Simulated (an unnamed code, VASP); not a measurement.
## Two plane-wave programs on Li4NbO4

INCAR

```
ALGO = Normal ; EDIFF = 1E-7
ENCUT = 520 ; GGA = PS
ISIF = 2 ; ISMEAR = 0
LASPH = T ; LCHARG = F
LREAL = F ; LWAVE = F
NBANDS = 34 ; NELM = 100
PREC = Accurate ; SIGMA = 0.05
```

The input KPOINTS:

```
k-points
0
Gamma
  10 10 10
```

Contents of POSCAR:

```
Li4NbO4
1.0
   -3.8119495391      3.8119495391      1.6301049253
    3.8119495391     -3.8119495391      1.6301049253
    3.8119495391      3.8119495391     -1.6301049253
Li Nb O
4 1 4
Direct
    0.3341549847      0.2370116581      0.5711666428
    0.8426719780      0.3341549847      0.1768269627
    0.1573280220      0.6658450153      0.8231730373
    0.6658450153      0.8426719780      0.5085169933
    0.0000000000      0.0000000000      0.0000000000
    0.7589255465      0.0797104317      0.8386359782
    0.9202895683      0.7589255465      0.6792151148
    0.0797104317      0.2410744535      0.3207848852
    0.2410744535      0.9202895683      0.1613640218
```

Input for the unnamed code:

```yaml
crystal:
  lattice:
    - [-3.8119495391, 3.8119495391, 1.6301049253]
    - [3.8119495391, -3.8119495391, 1.6301049253]
    - [3.8119495391, 3.8119495391, -1.6301049253]
  atoms:
    - { symbol: Li, position: [0.3341549847, 0.2370116581, 0.5711666428] }
    - { symbol: Li, position: [0.842671978, 0.3341549847, 0.1768269627] }
    - { symbol: Li, position: [0.157328022, 0.6658450153, 0.8231730373] }
    - { symbol: Li, position: [0.6658450153, 0.842671978, 0.5085169933] }
    - { symbol: Nb, position: [0.0, 0.0, 0.0] }
    - { symbol: O, position: [0.7589255465, 0.0797104317, 0.8386359782] }
    - { symbol: O, position: [0.9202895683, 0.7589255465, 0.6792151148] }
    - { symbol: O, position: [0.0797104317, 0.2410744535, 0.3207848852] }
    - { symbol: O, position: [0.2410744535, 0.9202895683, 0.1613640218] }
basis:
  ecutwfc: 420
kpoints:
  mp_grid: { grid: [10, 10, 10] }
hamiltonian:
  xc: pbesol
  pseudopotentials: { kind: paw, paw: { folder: soft_1 } }
scf:
  occupations: { method: gaussian, width: 0.05 }
output:
  forces: true
  stress: true
  eigenvalues: true
```

Alike in both runs: task single point; functional PBEsol; k mesh 10 × 10 × 10; occupations gaussian, width 0.05 eV; no spin polarisation.

|  | VASP | unnamed code |
| --- | --- | --- |
| version | VASP 6.6.1 | unnamed code |
| potentials or method | VASP PAW PBE potentials, release 64 (Li_sv, Nb_sv, O) | scalar-relativistic, plane waves, PAW |
| plane-wave cutoff (eV) | 520 | 420 |
| valence electrons in the cell | 49 | 49 |

The unnamed code gave:

| Property | Result |
| --- | --- |
| rms of the force components (eV/Å) | 0.539 |

Question: Estimate VASP's values.

Answer: rms of the force components (eV/Å): 0.544.

VASP's potentials were made for PBE, not for PBEsol, and the unnamed code warns of the same on its side. Atom by atom the forces differ by 0.015 eV/Å (rms over components). With one functional, cell and mesh, what is left measures potentials, basis and numerics.

Noted on VASP's run: the cutoff is under 1.25 times that of the potentials, so the pressure is a little rough.

Time and hardware:

|  | unnamed code | VASP |
| --- | --- | --- |
| wall time | 18 s | not given |
| run on | 4 threads | 1 core |
| processor | Arm Neoverse V2 | virtual AMD Turin |
| launch command | `dft run input.yaml --threads 4 --pin off --max-ram 8192MiB --backend cpu --events-out ev --progress --plain --runs-dir out` | `mpirun -np 1 vasp_std > vasp.out` |

Each run was timed once on a host shared with other jobs, which can slow it. A time includes anything else that the run computed. The unnamed code was a development build. These times show the scale of the cost.
